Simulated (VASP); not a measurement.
Write the native input for VASP 6.6.1 that does the following.

- Task: single point
- Functional: PBE
- Dispersion: D3(BJ)
- Potentials or basis: VASP PAW PBE potentials, release 64 (Al, As)
- Cutoff: 400 eV
- k mesh: 9 × 9 × 1
- Occupations: gaussian, width 0.05 eV
- Spin: no spin polarisation
- Dipole correction: yes
- Further INCAR settings: ALGO = Normal; EDIFF = 1e-06; NBANDS = 16; NELMDL = -8

The structure of AlAs lies in POSCAR:

```
AlAs
1.0
    4.0381638297      0.0000000000      0.0000000000
   -2.0190819148      3.4971524611      0.0000000000
    0.0000000000      0.0000000000     18.4172773816
Al As
2 2
Direct
    0.3333333333      0.6666666666      0.2794318827
    1.0000000000      0.5000000000      0.4084003384
    0.6666666667      0.3333333333      0.2443357890
    0.6666666667      0.8333333334      0.4434892651
```

This cell differs from its parent crystal: layers slid over each other, then relaxed in part.

These files were run (other wordings do the same):

INCAR

```
SYSTEM = AlAs
PREC = Accurate ; ENCUT = 400
EDIFF = 1E-6 ; ISMEAR = 0
SIGMA = 0.05 ; LREAL = .False.
LASPH = .True. ; NELM = 120
ALGO = Normal ; ISIF = 2
LWAVE = .False. ; LCHARG = .True.
LDIPOL = .True. ; IDIPOL = 3
DIPOL = 0.5 0.5 0.344 ; GGA = PE
IVDW = 12 ; LELF = .True.
LVHAR = .True. ; LVACPOTAV = .True.
NBANDS = 16 ; GGA_COMPAT = .False.
NELMDL = -8
```

KPOINTS

```
Automatic mesh
0
Gamma
  9 9 1
  0 0 0
```

Potentials or basis: VASP PAW PBE potentials, release 64 (Al, As).

Run with:

```sh
$ cat potpaw_PBE.64/Al/POTCAR potpaw_PBE.64/As/POTCAR > POTCAR
$ mpirun -np 1 vasp_std > vasp.out
```

Results of the run:

```yaml
Largest_force: 0.611 eV/Å
Band_gap_on_the_k_mesh: 0.42 eV (least direct gap 0.58 eV)
Dispersion_energy_per_atom: -0.215 eV
```

Caveat: the cell differs from its parent crystal (layers slid over each other, then relaxed in part); semilocal functionals underestimate gaps, and a narrow one can read as zero.

It took 5 min on 1 thread of Intel(R) Xeon(R) Processor (Emerald Rapids), on a shared host, peak memory 0.32 GiB.
